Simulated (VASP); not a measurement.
# SnSe in VASP: further runs

Runs on SnSe. Level: r2SCAN. Tasks: single point.

Everything below comes from runs of VASP 6.6.1. Logs are shortened: lines on timing, memory, paths and dates and some standing lists are left out, and cuts for length are marked.

## 1. The cell of the first run

The cell holds a slab with vacuum, 4 atoms: a = 4.606 Å, b = 4.286 Å, c = 28.968 Å, α = 90.00°, β = 90.00°, γ = 90.00°.

## 2. Single point, r2SCAN (uniaxial y strain +3.0%)

POSCAR

```
SnSe
1.0
    4.6057085383      0.0000000000      0.0000000000
    0.0000000000      4.2859895770      0.0000000000
    0.0000000000      0.0000000000     28.9676653036
Sn Se
2 2
Direct
    0.1008030965      0.0000000000      0.3773976305
    0.6008030965      0.5000000000      0.2785061091
    0.4991969035      0.5000000000      0.3700067635
   -0.0008030965      0.0000000000      0.2858969761
```

INCAR.step1

```
SYSTEM = SnSe
ALGO     = Normal         ! electronic algorithm
DIPOL    = 0.5 0.5 0.328
EDIFF    = 1E-5           ! SCF threshold, eV
ENCUT    = 440            ! plane-wave cutoff, eV
GGA      = PE             ! functional
GGA_COMPAT= .False.      
IDIPOL   = 3            
ISMEAR   = 0              ! smearing method
LASPH    = .True.         ! aspherical terms in the spheres
LCHARG   = .False.        ! write CHGCAR
LDIPOL   = .True.       
LREAL    = .False.        ! projectors in reciprocal space
LWAVE    = .True.         ! write WAVECAR
NBANDS   = 28             ! bands
NELM     = 120            ! most SCF steps
NELMDL   = -8           
PREC     = Accurate       ! precision mode
SIGMA    = 0.01           ! smearing width, eV
```

INCAR.step2

```
SYSTEM = SnSe
ALGO     = Normal         ! electronic algorithm
DIPOL    = 0.5 0.5 0.328
EDIFF    = 1E-6           ! SCF threshold, eV
ENCUT    = 440            ! plane-wave cutoff, eV
GGA_COMPAT= .False.      
IDIPOL   = 3            
ISIF     = 2              ! what is computed and relaxed
ISMEAR   = 0              ! smearing method
ISTART   = 1            
LASPH    = .True.         ! aspherical terms in the spheres
LCHARG   = .True.         ! write CHGCAR
LDIPOL   = .True.       
LELF     = .True.         ! ELF
LMIXTAU  = .True.       
LREAL    = .False.        ! projectors in reciprocal space
LVACPOTAV= .True.       
LVHAR    = .True.       
LWAVE    = .False.        ! write WAVECAR
METAGGA  = R2SCAN         ! meta-GGA
NBANDS   = 28             ! bands
NELM     = 120            ! most SCF steps
PREC     = Accurate       ! precision mode
SIGMA    = 0.01           ! smearing width, eV
```

KPOINTS

```
k-points
0
Gamma
  6 6 1
  0 0 0
```

Potentials or basis: VASP PAW PBE potentials, release 64 (Sn_d, Se).

Started as:

```console
$ cat potpaw_PBE.64/Sn_d/POTCAR potpaw_PBE.64/Se/POTCAR > POTCAR
$ cp INCAR.step1 INCAR
$ mpirun -np 1 vasp_std > vasp.out
$ cp INCAR.step2 INCAR
$ mpirun -np 1 vasp_std > vasp.out
```

OUTCAR:

```text
SYSTEM = SnSe
   EDIFF = 1E-6
   ENCUT = 440
   ISIF = 2
   ISMEAR = 0
   ISTART = 1
   LASPH = .True.
   LREAL = .False.
   METAGGA = R2SCAN
   NELM = 120
   PREC = Accurate

 ion  position               nearest neighbor table
   1  0.101  0.000  0.377-   4 2.69   3 2.83   3 2.83
   2  0.601  0.500  0.279-   3 2.69   4 2.83   4 2.83
   3  0.499  0.500  0.370-   2 2.69   1 2.83   1 2.83
   4  0.999  0.000  0.286-   1 2.69   2 2.83   2 2.83

  LATTYP: Found a simple orthorhombic cell.
 ALAT       =     4.2859895770
 B/A-ratio  =     1.0745962993
 C/A-ratio  =     6.7586877623

  Lattice vectors:

 A1 = (   0.0000000000,  -4.2859895770,   0.0000000000)
 A2 = (   4.6057085383,   0.0000000000,   0.0000000000)
 A3 = (   0.0000000000,   0.0000000000,  28.9676653036)

Analysis of symmetry for initial positions (statically):
=====================================================================
 Subroutine PRICEL returns:
 Original cell was already a primitive cell.

 Routine SETGRP: Setting up the symmetry group for a
 simple orthorhombic supercell.

 Subroutine GETGRP returns: Found  4 space group operations
 (whereof  2 operations were pure point group operations)
 out of a pool of  8 trial point group operations.

The static configuration has the point symmetry C_1h.
 The point group associated with its full space group is C_2v.

Analysis of symmetry for dynamics (positions and initial velocities):
=====================================================================
 Subroutine PRICEL returns:
 Original cell was already a primitive cell.

 Routine SETGRP: Setting up the symmetry group for a
 simple orthorhombic supercell.

 Subroutine GETGRP returns: Found  4 space group operations
 (whereof  2 operations were pure point group operations)
 out of a pool of  8 trial point group operations.

The dynamic configuration has the point symmetry C_1h.
 The point group associated with its full space group is C_2v.

 Subroutine INISYM returns: Found  4 space group operations
 (whereof  2 operations are pure point group operations),
 and found     1 'primitive' translations

----------------------------------------------------------------------------------------

                                     Primitive cell

  volume of cell :     571.8223
[... 85 lines left out ...]
   LREAL  =      F    real-space projection
   EDIFFG = 0.1E-04   stopping-criterion for IOM
   NSW    =      0    number of steps for IOM
   IBRION =     -1    ionic relax: 0-MD 1-quasi-New 2-CG
   NFREE  =      0    steps in history (QN), initial steepest desc. (CG)
   ISIF   =      2    stress and relaxation
   ISYM   =      2    0-nonsym 1-usesym 2-fastsym
   POTIM  = 0.5000    time-step for ionic-motion
   TEBEG  =    0.0;   TEEND  =   0.0 temperature during run
   PSTRESS=    0.0 pullay stress
   NELECT =      40.0000    total number of electrons
   NUPDOWN=      -1.0000    fix difference up-down
   EMIN   =  10.00;   EMAX   =-10.00  energy-range for DOS
   EFERMI =   0.00;   METHOD = LEGACY
   ISMEAR =     0;   SIGMA  =   0.01  broadening in eV -4-tet -1-fermi 0-gaus
   EFERMI_NEDOS =   21; number of points for ismear=-14 and -15
   IALGO  =     38    algorithm
   IMIX   =      4    mixing-type and parameters
     AMIX     =   0.40;   BMIX     =  1.00
     AMIX_MAG =   1.60;   BMIX_MAG =  1.00
  volume/ion in A,a.u.               =     142.96       964.71
  Fermi-wavevector in a.u.,A,eV,Ry     =   0.674540  1.274696  6.190711  0.455004
  Thomas-Fermi vector in A             =   1.751289
   LORBIT       =      0    0 simple, 1 ext, 2 COOP (PROOUT), +10 PAW based schemes
   METAGGA = R2SCAN    functional components
   LHFCALC =     F    Hartree Fock is set to
   AEXX    =    0.0000 exact exchange contribution
   IVDW    =     0    specifies the selected vdW correction
   LEPSILON=     F    determine dielectric tensor
   LRPA    =     F    only Hartree local field effects (RPA)
 non-spin polarized calculation
 Gauss-broadening in eV      SIGMA  =   0.01
  energy-cutoff  :      440.00
  volume of cell :      571.82
 maximum number of plane-waves:     12036
 NGX is ok and might be reduce to    32
   NGX = 15   NGY = 15   NGZ = 99

 dipolmoment           0.000000      0.000000      0.000001 electrons x Angstroem

 number of electron      40.0000001 magnetization

 dipolmoment           0.000000      0.000000     -0.000001 electrons x Angstroem

 Free energy of the ion-electron system (eV)
  ---------------------------------------------------
  ext. energy  EPLUGINS =         0.00000000
  ---------------------------------------------------
  free energy    TOTEN  =       -79.59636511 eV

  energy without entropy =      -79.59636511  energy(sigma->0) =      -79.59636511

 E-fermi :  -3.0732     XC(G=0):  -2.2683

 val. band max:       -3.1715510109   @ k =   0.3333   0.0000   0.0000
 cond. band min:      -1.2964314854   @ k =   0.3333   0.0000   0.0000
 fundamental gap:      1.8751195255
 Fermi energy:        -3.0731998892

 k-point     1 :       0.0000    0.0000    0.0000
  band No.  band energies     occupation
      1     -24.7258      2.00000
      2     -24.7249      2.00000
      3     -24.7187      2.00000
      4     -24.7152      2.00000
      5     -24.6956      2.00000
      6     -24.6730      2.00000
[... 485 lines left out ...]
     27       3.7226      0.00000
     28       3.7226      0.00000

------------------------ aborting loop because EDIFF is reached ----------------------------------------

  FORCE on cell =-STRESS in cart. coord.  units (eV):
  Direction    XX          YY          ZZ          XY          YZ          ZX
  --------------------------------------------------------------------------------------
  -------------------------------------------------------------------------------------
  Total       -0.5656917     -1.2630504      0.0558029      0.0000000      0.0000000      0.0000000
  in kB       -1.5850002     -3.5389155      0.1563530      0.0000000      0.0000000      0.0000000
  external PRESSURE =      -1.6558542 kB  Pullay stress =       0.0000000 kB

 VOLUME and BASIS-vectors are now :
 -----------------------------------------------------------------------------
  energy-cutoff  :      440.00
  volume of cell :      571.82
      direct lattice vectors                 reciprocal lattice vectors
     4.605708538  0.000000000  0.000000000     0.217121859  0.000000000  0.000000000
     0.000000000  4.285989577  0.000000000     0.000000000  0.233318346  0.000000000
     0.000000000  0.000000000 28.967665304     0.000000000  0.000000000  0.034521249

 POSITION                                       TOTAL-FORCE (eV/Angst)
 -----------------------------------------------------------------------------------
      0.46427      0.00000     10.93233        -0.006105      0.000000      0.017924
      2.76712      2.14299      8.06767        -0.006105      0.000000     -0.017924
      2.29916      2.14299     10.71823         0.006105      0.000000      0.010130
      4.60201      0.00000      8.28177         0.006105      0.000000     -0.010130
 -----------------------------------------------------------------------------------
    total drift:                                0.001108      0.000000      0.000113

  FREE ENERGIE OF THE ION-ELECTRON SYSTEM (eV)
  ---------------------------------------------------
  free  energy   TOTEN  =       -79.5963651080 eV

  energy  without entropy=      -79.5963651080  energy(sigma->0) =      -79.59636511

 vacuum level on the upper side and lower side of the slab         1.838         1.838
```

OUTCAR.step1:

```text
SYSTEM = SnSe
   EDIFF = 1E-5
   ENCUT = 440
   GGA = PE
   ISMEAR = 0
   LASPH = .True.
   LREAL = .False.
   NELM = 120
[... 724 lines left out ...]
      2.29916      2.14299     10.71823         0.128254      0.000000      0.238132
      4.60201      0.00000      8.28177         0.128254      0.000000     -0.238132
 -----------------------------------------------------------------------------------
    total drift:                               -0.000834      0.000000      0.000205

  FREE ENERGIE OF THE ION-ELECTRON SYSTEM (eV)
  ---------------------------------------------------
  free  energy   TOTEN  =       -16.2261152529 eV

  energy  without entropy=      -16.2261152529  energy(sigma->0) =      -16.22611525

 vacuum level on the upper side and lower side of the slab         1.828         1.828
```

It took 26 min on 1 thread of Oxide Virtual Turin-like, shared host; peak memory 0.56 GiB.

What came out:

- Free energy: -79.5964 eV
- Largest force: 0.019 eV/Å
- Band gap on the k mesh: 1.88 eV

Forces on the atoms (eV/Å):
```
Sn  -0.006  0.000  0.018
Sn  -0.006  0.000 -0.018
Se   0.006  0.000  0.010
Se   0.006  0.000 -0.010
```

Levels at points of the mesh, in eV from the valence-band top:
```
           k point  band 17  band 18  band 19  band 20  band 21  band 22  band 23  band 24
(0.00, 0.00, 0.00)    -2.76    -1.53    -1.29    -0.04     2.16     3.34     3.74     4.46
(0.50, 0.00, 0.00)    -1.77    -1.77    -0.22    -0.22     2.04     2.04     3.24     3.24
(0.00, 0.50, 0.00)    -1.69    -1.69    -0.49    -0.49     2.09     2.09     3.01     3.01
(0.50, 0.50, 0.00)    -2.95    -2.95    -1.20    -1.20     3.78     3.78     4.93     4.93
```

Caveat: the cell differs from its parent crystal (uniaxial y strain +3.0%); the PAW data sets were made with another functional, which shifts forces and pressure a little; spin-orbit coupling is left out, which moves the levels of the heavy elements.

## 3. Single point, r2SCAN (uniaxial y strain +4.0%)

POSCAR

```
SnSe
1.0
    4.6057085383      0.0000000000      0.0000000000
    0.0000000000      4.3276011263      0.0000000000
    0.0000000000      0.0000000000     28.9676653036
Sn Se
2 2
Direct
    0.1021354882      0.0000000000      0.3772373917
    0.6021354882      0.5000000000      0.2786663479
    0.4978645118      0.5000000000      0.3700168411
   -0.0021354882      0.0000000000      0.2858868985
```

INCAR.step1

```
ALGO = Normal
DIPOL = 0.5 0.5 0.328
EDIFF = 1E-5
ENCUT = 440
GGA = PE
GGA_COMPAT = False
IDIPOL = 3
ISMEAR = 0
LASPH = True
LCHARG = False
LDIPOL = True
LREAL = False
LWAVE = True
NBANDS = 28
NELM = 120
NELMDL = -8
PREC = Accurate
SIGMA = 0.01
```

INCAR.step2

```
ALGO = Normal
DIPOL = 0.5 0.5 0.328
EDIFF = 1E-6
ENCUT = 440
GGA_COMPAT = False
IDIPOL = 3
ISIF = 2
ISMEAR = 0
ISTART = 1
LASPH = True
LCHARG = False
LDIPOL = True
LMIXTAU = True
LREAL = False
LWAVE = False
METAGGA = R2SCAN
NBANDS = 28
NELM = 120
PREC = Accurate
SIGMA = 0.01
```

KPOINTS

```
k-points
0
Gamma
  6 6 1
```

Potentials or basis: VASP PAW PBE potentials, release 64 (Sn_d, Se).

Started as:

```console
$ cat potpaw_PBE.64/Sn_d/POTCAR potpaw_PBE.64/Se/POTCAR > POTCAR
$ cp INCAR.step1 INCAR
$ mpirun -np 1 vasp_std > vasp.out
$ cp INCAR.step2 INCAR
$ mpirun -np 1 vasp_std > vasp.out
```

Wall time 23 min (1 thread of Oxide Virtual Turin-like, shared host); peak memory 0.57 GiB.

Results (log left out):

| Quantity | Value |
| --- | --- |
| Free energy | -79.5821 eV |
| Largest force | 0.018 eV/Å |
| Band gap on the k mesh | 1.86 eV |

Forces on the atoms (eV/Å):
```
Sn  -0.009  0.000  0.015
Sn  -0.009  0.000 -0.015
Se   0.009  0.000  0.009
Se   0.009  0.000 -0.009
```

Levels at points of the mesh, in eV from the valence-band top:
| k point | band 18 | band 19 | band 20 | band 21 | band 22 | band 23 |
| --- | --- | --- | --- | --- | --- | --- |
| (0.00, 0.00, 0.00) | -1.52 | -1.19 | -0.02 | 2.24 | 3.31 | 3.69 |
| (0.50, 0.00, 0.00) | -1.77 | -0.23 | -0.23 | 2.02 | 2.02 | 3.24 |
| (0.00, 0.50, 0.00) | -1.63 | -0.45 | -0.45 | 2.17 | 2.17 | 3.09 |
| (0.50, 0.50, 0.00) | -2.87 | -1.13 | -1.13 | 3.81 | 3.81 | 4.93 |

Caveat: the cell differs from its parent crystal (uniaxial y strain +4.0%); the PAW data sets were made with another functional, which shifts forces and pressure a little; spin-orbit coupling is left out, which moves the levels of the heavy elements.
